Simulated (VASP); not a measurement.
# C in VASP: relaxation of the atoms with PBE

Aim: the relaxation of the atoms of C with PBE.

Everything below comes from runs of VASP 6.6.1. Logs are shortened: lines on timing, memory, paths and dates and some standing lists are left out, and cuts for length are marked.

## (1) The cell of the first run

The cell holds a slab with vacuum, 6 atoms: a = 2.525 Å, b = 2.525 Å, c = 18.464 Å, α = 90.00°, β = 90.00°, γ = 90.00°.

## (2) Relaxation of the atoms, PBE

File INCAR:

```
SYSTEM = C
PREC = Accurate
ENCUT = 520
EDIFF = 1E-7
ISMEAR = 0
SIGMA = 0.03
LREAL = .FALSE.
LASPH = .TRUE.
NELM = 120
ALGO = Normal
ISIF = 2
LWAVE = .FALSE.
LCHARG = .FALSE.
LDIPOL = .TRUE.
IDIPOL = 3
DIPOL = 0.5 0.5 0.500
GGA = PE
IBRION = 2
NSW = 80
EDIFFG = -0.01
GGA_COMPAT = .FALSE.
NELMIN = 4
NELMDL = -8
```

File KPOINTS:

```
Automatic mesh
0
G
  10 10 1
  0 0 0
```

File POSCAR:

```
C
1.0
    2.5254951044      0.0000000000      0.0000000000
    0.0000000000      2.5254951044      0.0000000000
    0.0000000000      0.0000000000     18.4644868583
C
6
Direct
    0.0000000000      0.0000000000      0.3791061216
    0.0000000000      0.5000000000      0.4274636730
    0.5000000000      0.5000000000      0.4758212243
    0.5000000000      1.0000000000      0.5241787757
    0.0000000000      0.0000000000      0.5725363270
    0.0000000000      0.5000000000      0.6208938784
```

Potentials or basis: VASP PAW PBE potentials, release 64 (C).

Run with:

```console
$ cat potpaw_PBE.64/C/POTCAR > POTCAR
$ mpirun -np 1 vasp_std > vasp.out
```

OUTCAR:

```text
SYSTEM = C
   PREC = Accurate
   ENCUT = 520
   EDIFF = 1E-7
   ISMEAR = 0
   LREAL = .FALSE.
   LASPH = .TRUE.
   NELM = 120
   ISIF = 2
   GGA = PE
   IBRION = 2
   NSW = 80
   EDIFFG = -0.01
   NELMIN = 4
   NELMDL = -8

 ion  position               nearest neighbor table
   1  0.000  0.000  0.379-   2 1.55   2 1.55
   2  0.000  0.500  0.427-   3 1.55   3 1.55   1 1.55   1 1.55
   3  0.500  0.500  0.476-   2 1.55   2 1.55   4 1.55   4 1.55
   4  0.500  0.000  0.524-   5 1.55   5 1.55   3 1.55   3 1.55
   5  0.000  0.000  0.573-   4 1.55   4 1.55   6 1.55   6 1.55
   6  0.000  0.500  0.621-   5 1.55   5 1.55

  LATTYP: Found a simple tetragonal cell.
 ALAT       =     2.5254951044
 C/A-ratio  =     7.3112344689

  Lattice vectors:

 A1 = (   2.5254951044,   0.0000000000,   0.0000000000)
 A2 = (   0.0000000000,   2.5254951044,   0.0000000000)
 A3 = (   0.0000000000,   0.0000000000,  18.4644868583)

Analysis of symmetry for initial positions (statically):
=====================================================================
 Subroutine PRICEL returns:
 Original cell was already a primitive cell.

 Routine SETGRP: Setting up the symmetry group for a
 simple tetragonal supercell.

 Subroutine GETGRP returns: Found  8 space group operations
 (whereof  4 operations were pure point group operations)
 out of a pool of 16 trial point group operations.

The static configuration has the point symmetry C_2v.
 The point group associated with its full space group is D_2h.

Analysis of symmetry for dynamics (positions and initial velocities):
=====================================================================
 Subroutine PRICEL returns:
 Original cell was already a primitive cell.

 Routine SETGRP: Setting up the symmetry group for a
 simple tetragonal supercell.

 Subroutine GETGRP returns: Found  8 space group operations
 (whereof  4 operations were pure point group operations)
 out of a pool of 16 trial point group operations.

The dynamic configuration has the point symmetry C_2v.
 The point group associated with its full space group is D_2h.

 Subroutine INISYM returns: Found  8 space group operations
 (whereof  4 operations are pure point group operations),
 and found     1 'primitive' translations

[... 147 lines left out ...]
  ext. energy  EPLUGINS =         0.00000000
  ---------------------------------------------------
  free energy    TOTEN  =       -47.64062851 eV

  energy without entropy =      -47.63979557  energy(sigma->0) =      -47.64021204

------------------------ aborting loop because EDIFF is reached ----------------------------------------

  FORCE on cell =-STRESS in cart. coord.  units (eV):
  Direction    XX          YY          ZZ          XY          YZ          ZX
  --------------------------------------------------------------------------------------
  -------------------------------------------------------------------------------------
  Total       -7.2705558     -1.7374055     -3.9284836      0.0000000      0.0000000      0.0000000
  in kB      -98.9117505    -23.6364075    -53.4447711      0.0000000      0.0000000      0.0000000
  external PRESSURE =     -58.6643097 kB  Pullay stress =       0.0000000 kB
[... 101 lines left out ...]
  FREE ENERGIE OF THE ION-ELECTRON SYSTEM (eV)
  ---------------------------------------------------
  free  energy   TOTEN  =       -47.9002648667 eV

  energy  without entropy=      -47.8984798449  energy(sigma->0) =      -47.89937236

[... ionic steps 4 to 7 ...]

--------------------------------------- Ionic step        8  -------------------------------------------

 number of electron      24.0000002 magnetization

------------------------ aborting loop because EDIFF is reached ----------------------------------------
[... 29 lines left out ...]
  FREE ENERGIE OF THE ION-ELECTRON SYSTEM (eV)
  ---------------------------------------------------
  free  energy   TOTEN  =       -47.9122626272 eV

  energy  without entropy=      -47.9103791603  energy(sigma->0) =      -47.91132089

 dipolmoment           0.000000      0.000000      0.000000 electrons x Angstroem

--------------------------------------- Ionic step        9  -------------------------------------------

 number of electron      24.0000002 magnetization

------------------------ aborting loop because EDIFF is reached ----------------------------------------
[... 35 lines left out ...]
--------------------------------------- Ionic step       10  -------------------------------------------

 number of electron      24.0000002 magnetization

 dipolmoment           0.000000      0.000000     -0.000000 electrons x Angstroem

 Free energy of the ion-electron system (eV)
  ---------------------------------------------------
  ext. energy  EPLUGINS =         0.00000000
  ---------------------------------------------------
  free energy    TOTEN  =       -47.91227803 eV

  energy without entropy =      -47.91041528  energy(sigma->0) =      -47.91134666

 E-fermi :  -2.2071     XC(G=0):  -5.0047

 val. band max:       -2.2254871007   @ k =   0.5000   0.1000   0.0000
 cond. band min:      -2.2030132178   @ k =   0.2000   0.1000   0.0000
 fundamental gap:      0.0224738829
 Fermi energy:        -2.2070816259

 k-point     1 :       0.0000    0.0000    0.0000
  band No.  band energies     occupation
      1     -23.1286      2.00000
      2     -20.6040      2.00000
      3     -16.6932      2.00000
      4     -11.7696      2.00000
      5      -8.4695      2.00000
      6      -7.7669      2.00000
[... 433 lines left out ...]
      3     -16.6619      2.00000
      4     -12.8996      2.00000
      5     -12.1475      2.00000
      6      -9.8132      2.00000
[... 8 lines left out ...]
     15       5.5749      0.00000
     16       6.7791      0.00000

 [... further k-points ...]

------------------------ aborting loop because EDIFF is reached ----------------------------------------

 vacuum level on the upper side and lower side of the slab       (xc-potential included)        -0.111        -0.111

  FORCE on cell =-STRESS in cart. coord.  units (eV):
  Direction    XX          YY          ZZ          XY          YZ          ZX
  --------------------------------------------------------------------------------------
  -------------------------------------------------------------------------------------
  Total       -5.6642302     -0.6632272     -0.0374661      0.0000000      0.0000000      0.0000000
  in kB      -77.0586101     -9.0228267     -0.5097048      0.0000000      0.0000000      0.0000000
  external PRESSURE =     -28.8637138 kB  Pullay stress =       0.0000000 kB
[... 21 lines left out ...]
  FREE ENERGIE OF THE ION-ELECTRON SYSTEM (eV)
  ---------------------------------------------------
  free  energy   TOTEN  =       -47.9122780332 eV

  energy  without entropy=      -47.9104152814  energy(sigma->0) =      -47.91134666

 reached required accuracy - stopping structural energy minimisation

 vacuum level on the upper side and lower side of the slab         4.853         4.853
```

Run time: 14 min. Hardware: 1 thread of Intel Xeon 8259CL, shared host; peak memory 0.25 GiB.

Results:

```
Free energy               : -47.9123 eV
Energy gained by relaxing : 45.3 meV/atom
Ionic steps               : 10
Band gap on the k mesh    : zero (bands 12 and 13 overlap by 0.76 eV)
```

The path:
```
step  energy change (eV)  largest force (eV/Å)  pressure (GPa)
   1              0.0000                2.4376           -5.87
   2             -0.0049                2.4757           -0.90
   3             -0.2596                0.2660           -3.97
   4             -0.2596                0.2820           -3.92
   5             -0.2679                0.2031           -3.40
   6             -0.2709                0.1324           -2.85
   7             -0.2696                0.2703           -2.90
   8             -0.2716                0.0200           -2.87
   9             -0.2716                0.0250           -2.90
  10             -0.2716                0.0009           -2.89
```

Final structure:
```yaml
crystal:
  lattice:
    - [2.52550, 0.00000, 0.00000]
    - [0.00000, 2.52550, 0.00000]
    - [0.00000, 0.00000, 18.46449]
  atoms:
    - { symbol: C, position: [0.00000, 0.00000, 0.38336] }
    - { symbol: C, position: [0.00000, 0.50000, 0.42550] }
    - { symbol: C, position: [0.50000, 0.50000, 0.47664] }
    - { symbol: C, position: [0.50000, 0.00000, 0.52336] }
    - { symbol: C, position: [0.00000, 0.00000, 0.57450] }
    - { symbol: C, position: [0.00000, 0.50000, 0.61664] }
```

Levels at points of the mesh, in eV from the Fermi level:
```csv
k point,band 9,band 10,band 11,band 12,band 13,band 14,band 15,band 16
"(0.00, 0.00, 0.00)",-3.10,-2.10,-0.80,0.36,2.29,4.43,4.63,4.83
"(0.50, 0.00, 0.00)",-3.64,-3.61,-1.51,-0.07,0.27,1.00,7.70,8.71
"(0.00, 0.50, 0.00)",-2.81,-2.81,-1.31,-1.31,3.86,3.86,8.48,8.48
"(0.50, 0.50, 0.00)",-6.99,-6.99,-1.87,-1.87,-0.25,-0.25,7.14,7.14
```

The gap in the log of VASP goes by the Fermi energy; the results here count the filled bands.